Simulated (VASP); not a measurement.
## GaWS2N (an interface model): single point with HSE06

The system is GaWS2N (an interface model).

```
CELL_PARAMETERS angstrom
3.17405 0.00000 0.00000
-1.58703 2.74881 0.00000
0.00000 0.00000 21.34000
ATOMIC_POSITIONS crystal
S 0.66667 0.33333 0.35245
S 0.66667 0.33333 0.49879
W 0.33333 0.66667 0.42562
Ga 0.33333 0.66667 0.64740
N 0.00000 0.00000 0.64790
```

* Program: VASP 6.6.1
* Task: single point
* Functional: HSE06
* Potentials or basis: VASP PAW PBE potentials, release 64 (S, W_sv, Ga_d, N)
* Cutoff: 520 eV
* k mesh: 6 × 6 × 1
* Occupations: gaussian, width 0.04 eV
* Spin: no spin polarisation
* Dipole correction: yes
* Grid for exact exchange (PRECFOCK): Normal
* Further INCAR settings: ALGO = Normal; EDIFF = 1e-06; NBANDS = 30
* Share of exact exchange: 0.25
* Screening parameter: 0.2079 1/Å

```
Largest force          : 0.345 eV/Å
Band gap on the k mesh : 2.22 eV
```

Forces in eV/Å, atoms in the order of the input:
```
S    0.000  0.000  0.241
S    0.000  0.000 -0.345
W    0.000  0.000 -0.018
Ga   0.000  0.000  0.091
N    0.000  0.000  0.031
```

Levels at points of the mesh, in eV from the valence-band top:
```tsv
k point	band 20	band 21	band 22	band 23	band 24	band 25
(0.00, 0.00, 0.00)	-0.36	-0.36	-0.08	3.53	3.53	3.67
(0.50, 0.00, 0.00)	-1.65	-1.28	-0.52	3.48	3.95	4.55
```

Run time: 69 min on 1 thread of Intel(R) Xeon(R) Platinum 8375C CPU @ 2.90GHz (Ice Lake), on a shared host, peak memory 0.48 GiB.

Caveat: the PAW data sets were made with another functional, which shifts forces and pressure a little; spin-orbit coupling is left out, which moves the levels of the heavy elements.
